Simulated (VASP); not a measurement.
# Ce2CoH (P6_3/mmc) in VASP: relaxation of cell and atoms with PBE

Aim: the relaxation of cell and atoms of Ce2CoH with PBE.

Everything below comes from runs of VASP 6.6.1. Logs are shortened: lines on timing, memory, paths and dates and some standing lists are left out, and cuts for length are marked.

## 1. The cell of the first run

It takes space group P6_3/mmc (No. 194, hexagonal). Conventional cell: a = 3.881 Å, b = 3.881 Å, c = 11.969 Å, α = 90.00°, β = 90.00°, γ = 120.00°. Co (site symmetry -3m) has 6 Ce at 2.58 Å within 3.4 Å. Ce (site symmetry 3m) has 1 H at 1.70 Å within 2.3 Å. Within 2.3 Å of H (site symmetry -6m2) lie 2 Ce at 1.70 Å.

## 2. Relaxation of cell and atoms, PBE, collinear spin, ferrimagnetic start

The input, INCAR:

```
SYSTEM = Ce2CoH
ALGO = Normal
EDIFF = 1E-7
EDIFFG = -0.01
ENCUT = 600
GGA = PE
GGA_COMPAT = .False.
IBRION = 2
ISIF = 3
ISMEAR = -1
ISPIN = 2
KPAR = 4
LASPH = .True.
LCHARG = .False.
LMAXMIX = 6
LORBIT = 11
LREAL = .False.
LWAVE = .False.
MAGMOM = -0.17 -0.17 0.51 0.51 0.51 0.51 0 0
NELM = 200
NELMIN = 4
NSW = 60
PREC = Accurate
SIGMA = 0.0127
```

The input, KPOINTS:

```
k-points
0
Gamma
  5 5 2
  0 0 0
```

The input, POSCAR:

```
Ce2CoH
1.0
    1.9404160200      3.3608950500      0.0000000000
   -1.9404160200      3.3608950500      0.0000000000
    0.0000000000      0.0000000000     11.9687293000
Co Ce H
2 4 2
Direct
    0.0000000000      0.0000000000      0.0000000000
    0.0000000000      0.0000000000      0.5000000000
    0.3333300000      0.3333400000      0.1077000000
    0.6666600000      0.6666700000      0.6077000000
    0.3333300000      0.3333400000      0.3923000000
    0.6666700000      0.6666700000      0.8923000000
    0.3333300000      0.3333400000      0.2500000000
    0.6666600000      0.6666700000      0.7500000000
```

Potentials or basis: VASP PAW PBE potentials, release 64 (Co, Ce, H).

Run with:

```sh
cat potpaw_PBE.64/Co/POTCAR potpaw_PBE.64/Ce/POTCAR potpaw_PBE.64/H/POTCAR > POTCAR
mpirun -np 4 vasp_std > vasp.out
```

OUTCAR:

```text
SYSTEM = Ce2CoH
   EDIFF = 1E-7
   EDIFFG = -0.01
   ENCUT = 600
   GGA = PE
   IBRION = 2
   ISIF = 3
   ISMEAR = -1
   ISPIN = 2
   LASPH = .True.
   LORBIT = 11
   LREAL = .False.
   NELM = 200
   NELMIN = 4
   NSW = 60
   PREC = Accurate

 ion  position               nearest neighbor table
   1  0.000  0.000  0.000-   6 2.58   3 2.58   3 2.58   6 2.58   6 2.58   3 2.58
   2  0.000  0.000  0.500-   4 2.58   5 2.58   5 2.58   4 2.58   4 2.58   5 2.58
   3  0.333  0.333  0.108-   7 1.70   1 2.58   1 2.58   1 2.58
   4  0.667  0.667  0.608-   8 1.70   2 2.58   2 2.58   2 2.58
   5  0.333  0.333  0.392-   7 1.70   2 2.58   2 2.58   2 2.58
   6  0.667  0.667  0.892-   8 1.70   1 2.58   1 2.58   1 2.58
   7  0.333  0.333  0.250-   3 1.70   5 1.70
   8  0.667  0.667  0.750-   4 1.70   6 1.70

  LATTYP: Found a hexagonal cell.
 ALAT       =     3.8808285028
 C/A-ratio  =     3.0840655008

  Lattice vectors:

 A1 = (   1.9404160200,  -3.3608950500,   0.0000000000)
 A2 = (   1.9404160200,   3.3608950500,   0.0000000000)
 A3 = (   0.0000000000,   0.0000000000,  11.9687293000)

Analysis of symmetry for initial positions (statically):
=====================================================================
 Subroutine PRICEL returns:
 Original cell was already a primitive cell.

 Routine SETGRP: Setting up the symmetry group for a
 hexagonal supercell.

 Subroutine GETGRP returns: Found  1 space group operations
 (whereof  1 operations were pure point group operations)
 out of a pool of 24 trial point group operations.

The static configuration has the point symmetry C_1 .

Analysis of symmetry for dynamics (positions and initial velocities):
=====================================================================
 Subroutine PRICEL returns:
 Original cell was already a primitive cell.

 Routine SETGRP: Setting up the symmetry group for a
 hexagonal supercell.

 Subroutine GETGRP returns: Found  1 space group operations
 (whereof  1 operations were pure point group operations)
 out of a pool of 24 trial point group operations.

The dynamic configuration has the point symmetry C_1 .

Analysis of structural, dynamic, and magnetic symmetry:
=====================================================================
[... 166 lines left out ...]
  ext. energy  EPLUGINS =         0.00000000
  ---------------------------------------------------
  free energy    TOTEN  =       -40.32787198 eV

  energy without entropy =      -40.32096078  energy(sigma->0) =      -40.32441638

 E-fermi :   7.3509     XC(G=0): -10.4925

 val. band max:        7.3321924569   @ k =   0.0000   0.0000   0.0000
 cond. band min:       7.3555041826   @ k =   0.2000   0.2000   0.0000
 fundamental gap:      0.0233117256
 Fermi energy:         7.3508821882

 spin component 1

 k-point     1 :       0.0000    0.0000    0.0000
  band No.  band energies     occupation
      1     -27.2039      1.00000
      2     -27.0821      1.00000
      3     -26.9833      1.00000
      4     -26.8523      1.00000
      5     -11.5812      1.00000
      6     -10.6379      1.00000
[... 2148 lines left out ...]
--------------------------------------- Ionic step        2  -------------------------------------------

 number of electron      67.9999999 magnetization       1.0892808

------------------------ aborting loop EDIFF was not reached (unconverged)  ----------------------------

  FORCE on cell =-STRESS in cart. coord.  units (eV):
  Direction    XX          YY          ZZ          XY          YZ          ZX
  --------------------------------------------------------------------------------------
  -------------------------------------------------------------------------------------
  Total       -1.2054436     -1.1224982     -1.7939638     -0.1284772      0.0941325      0.0876010
  in kB       -9.3251862     -8.6835294    -13.8779170     -0.9938865      0.7281994      0.6776720
  external PRESSURE =     -10.6288776 kB  Pullay stress =       0.0000000 kB
[... 65 lines left out ...]
  FREE ENERGIE OF THE ION-ELECTRON SYSTEM (eV)
  ---------------------------------------------------
  free  energy   TOTEN  =       -44.1808082723 eV

  energy  without entropy=      -44.1663226958  energy(sigma->0) =      -44.17356548

[... ionic steps 4 to 9 ...]

--------------------------------------- Ionic step       10  -------------------------------------------

 number of electron      67.9999974 magnetization       1.1337773

------------------------ aborting loop because EDIFF is reached ----------------------------------------
[... 79 lines left out ...]
--------------------------------------- Ionic step       12  -------------------------------------------

 number of electron      67.9999973 magnetization       1.1310113

 Free energy of the ion-electron system (eV)
  ---------------------------------------------------
  ext. energy  EPLUGINS =         0.00000000
  ---------------------------------------------------
  free energy    TOTEN  =       -44.21275131 eV

  energy without entropy =      -44.19882676  energy(sigma->0) =      -44.20578903

 E-fermi :   5.4627     XC(G=0):  -9.3108

 val. band max:        5.4555699450   @ k =   0.2000   0.4000   0.5000
 cond. band min:       5.4628176844   @ k =   0.0000   0.0000   0.0000
 fundamental gap:      0.0072477394
 Fermi energy:         5.4627224382

 spin component 1

 k-point     1 :       0.0000    0.0000    0.0000
  band No.  band energies     occupation
      1     -29.2740      1.00000
      2     -29.2495      1.00000
      3     -29.1676      1.00000
      4     -29.1066      1.00000
      5     -12.5187      1.00000
      6     -12.3987      1.00000
[... 2142 lines left out ...]
  FREE ENERGIE OF THE ION-ELECTRON SYSTEM (eV)
  ---------------------------------------------------
  free  energy   TOTEN  =       -44.2127513067 eV

  energy  without entropy=      -44.1988267602  energy(sigma->0) =      -44.20578903

 reached required accuracy - stopping structural energy minimisation

 total charge

# of ion       s       p       d       f       tot
--------------------------------------------------
    1        0.648   0.297   7.456   0.000   8.401
    2        0.649   0.294   7.456   0.000   8.398
    3        2.087   5.643   0.991   1.009   9.731
    4        2.087   5.644   0.988   1.003   9.723
    5        2.088   5.643   0.992   1.003   9.726
    6        2.087   5.644   0.986   1.011   9.728
    7        0.551   0.003   0.000   0.000   0.554
    8        0.551   0.003   0.000   0.000   0.555
--------------------------------------------------
tot         10.749  23.172  18.869   4.026  56.816

 magnetization (x)

# of ion       s       p       d       f       tot
--------------------------------------------------
    1       -0.003   0.035  -0.180   0.000  -0.149
    2        0.000  -0.005   0.011   0.000   0.006
    3        0.000   0.000   0.051   0.501   0.552
    4        0.000  -0.001   0.021   0.175   0.196
    5       -0.000   0.001  -0.011  -0.226  -0.236
    6        0.000  -0.000   0.056   0.516   0.571
    7       -0.001   0.000   0.000   0.000  -0.001
    8       -0.004   0.000   0.000   0.000  -0.003
--------------------------------------------------
tot         -0.007   0.030  -0.053   0.966   0.936
```

CONTCAR:

```text
Ce2CoH
   1.00000000000000
     1.9751626705771372    3.4210761344838780    0.0000123458964619
    -1.9751586720067629    3.4210738216225840    0.0000061009698483
     0.0000216203252047    0.0000372855548177   14.5859366500809227
  Co              Ce              H
     2     4     2
Direct
     0.0000007304758398    0.0000030054040427    0.0000992922499912
     0.9999970156405477    0.0000030930904554    0.4999222860949377
     0.3333294188343736    0.3333381110446547    0.0974950247933733
     0.6666613914578992    0.6666688738719635    0.5980148694370651
     0.3333318909337044    0.3333379492004355    0.4023341440950929
     0.6666715490820140    0.6666684134345128    0.9021343009133994
     0.3333300096835909    0.3333401005486142    0.2504213864031937
     0.6666579938920244    0.6666704534053309    0.7495786960129467

  0.00000000E+00  0.00000000E+00  0.00000000E+00
  0.00000000E+00  0.00000000E+00  0.00000000E+00
  0.00000000E+00  0.00000000E+00  0.00000000E+00
  0.00000000E+00  0.00000000E+00  0.00000000E+00
  0.00000000E+00  0.00000000E+00  0.00000000E+00
  0.00000000E+00  0.00000000E+00  0.00000000E+00
  0.00000000E+00  0.00000000E+00  0.00000000E+00
  0.00000000E+00  0.00000000E+00  0.00000000E+00
```

Wall time 51 min (4 MPI ranks of Intel Xeon 6975P-C (Granite Rapids), shared host); peak memory 0.65 GiB.

What came out:

```
Free energy                                           : -44.2128 eV
Relaxed volume                                        : 24.64 Å³/atom
Relaxed cell                                          : a = 3.950 Å, b = 3.950 Å, c = 14.586 Å, α = 90.00°, β = 90.00°, γ = 60.00°
Space group after relaxing (to 0.05 Å)                : P6_3/mmc (No. 194)
Energy gained by relaxing                             : 485.6 meV/atom
Ionic steps                                           : 12
Pressure after relaxing                               : 0.0 GPa
Largest force after relaxing                          : 0.007 eV/Å
Net moment                                            : 1.13 μB per cell
Site moments                                          : Co -0.15, +0.01; Ce +0.55, +0.20, -0.24, +0.57; H -0.00 μB
Valence electrons inside the program's atomic spheres : Co 8.40; Ce 9.73, 9.72; H 0.55, 0.56
```

Forces in eV/Å, atoms in the order of the input:
```
Co   0.000  0.000 -0.003
Co   0.000  0.000  0.003
Ce   0.000  0.000  0.004
Ce   0.000  0.000  0.003
Ce   0.000  0.000  0.000
Ce   0.000  0.000 -0.007
H    0.000  0.000  0.001
H    0.000  0.000 -0.001
```

The path:
| step | energy change (eV) | largest force (eV/Å) | pressure (GPa) | volume (Å³) |
| --- | --- | --- | --- | --- |
| 1 | 0.0000 | 2.5013 | 17.47 | 156.11 |
| 2 | -3.8166 | 0.3359 | -1.06 | 207.11 |
| 3 | -3.8529 | 0.3103 | -1.02 | 201.42 |
| 4 | -3.8527 | 0.3106 | -0.82 | 200.47 |
| 5 | -3.8798 | 0.0335 | 0.18 | 196.69 |
| 6 | -3.8802 | 0.0192 | 0.31 | 196.21 |
| 7 | -3.8844 | 0.0150 | 0.05 | 197.12 |
| 8 | -3.8847 | 0.0160 | -0.03 | 197.41 |
| 9 | -3.8847 | 0.0156 | -0.04 | 197.43 |
| 10 | -3.8848 | 0.0169 | -0.02 | 197.30 |
| 11 | -3.8848 | 0.0181 | 0.01 | 197.11 |
| 12 | -3.8849 | 0.0068 | -0.01 | 197.12 |

Final structure:
```cif
data_structure
_symmetry_space_group_name_H-M 'P 1'
_symmetry_Int_Tables_number 1
_cell_length_a 3.9503
_cell_length_b 3.9503
_cell_length_c 14.5859
_cell_angle_alpha 90.000
_cell_angle_beta 90.000
_cell_angle_gamma 60.000
_cell_volume 197.12
loop_
_atom_site_label
_atom_site_type_symbol
_atom_site_fract_x
_atom_site_fract_y
_atom_site_fract_z
_atom_site_occupancy
Co1 Co 0.00000 0.00000 0.00010 1
Co2 Co 0.00000 0.00000 0.49992 1
Ce1 Ce 0.33333 0.33334 0.09749 1
Ce2 Ce 0.66666 0.66667 0.59801 1
Ce3 Ce 0.33333 0.33334 0.40233 1
Ce4 Ce 0.66667 0.66667 0.90213 1
H1 H 0.33333 0.33334 0.25042 1
H2 H 0.66666 0.66667 0.74958 1
```

Caveat: the k points lie up to 0.37 Å⁻¹ apart in the final cell; the magnetic or orbital state may not be the lowest; the electronic state changed during the relaxation; the volume moved by over 15 % at a fixed basis, so the end points are rough; spin-orbit coupling is left out, which moves the levels of the heavy elements; without U or exact exchange the f levels are misplaced, which can close gaps and shift moments and volumes. The state reached can hang on the start; a lower one may exist.
